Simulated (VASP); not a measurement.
A run of VASP 6.6.1 is set up as follows.

Contents of INCAR:

```
ALGO = Normal
EDIFF = 1E-7
ENCUT = 520
GGA = PS
ISIF = 2
ISMEAR = 0
LASPH = T
LCHARG = T
LELF = T
LREAL = Auto
LVHAR = T
LWAVE = F
NBANDS = 54
NELM = 60
PREC = Accurate
SIGMA = 0.05
```

Contents of KPOINTS:

```
k-points
0
Gamma
  4 4 2
```

POSCAR

```
CO
1.0
    0.0000000000     -5.9526445718      0.0000000000
    0.0000000000      0.0000000000     -5.9526445718
   12.9052891436      0.0000000000      0.0000000000
C O
8 8
Direct
    0.0353513179      0.0353513179      0.3296361322
    0.0353513179      0.0353513179      0.7908923276
    0.9646486821      0.5353513179      0.1316200633
    0.9646486821      0.5353513179      0.5928762588
    0.4646486821      0.9646486821      0.0990080344
    0.4646486821      0.9646486821      0.5602642299
    0.5353513179      0.4646486821      0.8235043565
    0.5353513179      0.4646486821      0.3622481610
    0.9254882259      0.9254882259      0.8415673595
    0.9254882259      0.9254882259      0.3803111640
    0.0745117741      0.4254882259      0.0809450315
    0.0745117741      0.4254882259      0.5422012269
    0.5745117741      0.0745117741      0.1496830663
    0.5745117741      0.0745117741      0.6109392617
    0.4254882259      0.5745117741      0.3115731292
    0.4254882259      0.5745117741      0.7728293247
```

Potentials or basis: VASP PAW PBE potentials, release 64 (C, O).

The run is started by

```console
$ cat potpaw_PBE.64/C/POTCAR potpaw_PBE.64/O/POTCAR > POTCAR
$ mpirun -np 1 vasp_std > vasp.out
```

Problem. What does it give for the band gap on the k mesh?

Solution. 6.18 eV (least direct gap 6.20 eV).

Problem. Estimate the pressure.

Solution. 1.0 GPa.

Problem. Predict the largest force.

Solution. 1.071 eV/Å.

Forces on the atoms (eV/Å):
```
C   -0.605 -0.603 -0.603
C   -0.576 -0.584 -0.592
C    0.576  0.584 -0.592
C    0.605  0.603 -0.603
C   -0.614  0.620  0.622
C   -0.597  0.604  0.603
C    0.614 -0.620  0.622
C    0.597 -0.604  0.603
O    0.596  0.585  0.587
O    0.597  0.598  0.597
O   -0.596 -0.585  0.587
O   -0.597 -0.598  0.597
O    0.604 -0.612 -0.617
O    0.598 -0.597 -0.597
O   -0.598  0.597 -0.597
O   -0.604  0.612 -0.617
```

Caveat: the cell differs from its parent crystal (the distance across one plane changed); this functional lacks dispersion, which holds the molecules together, so the pressure and a relaxed volume are unreliable; the PAW data sets were made with another functional, which shifts forces and pressure a little; this functional lacks dispersion, which binds layers or chains, so the pressure and a relaxed spacing across them are unreliable. A k mesh can miss the band edges.

Cost: the PBEsol single point behind this (16 atoms in its input) needed 21 min (wall time) on one MPI rank of Intel Xeon 8481C. The host was shared with other jobs, which can slow a run.
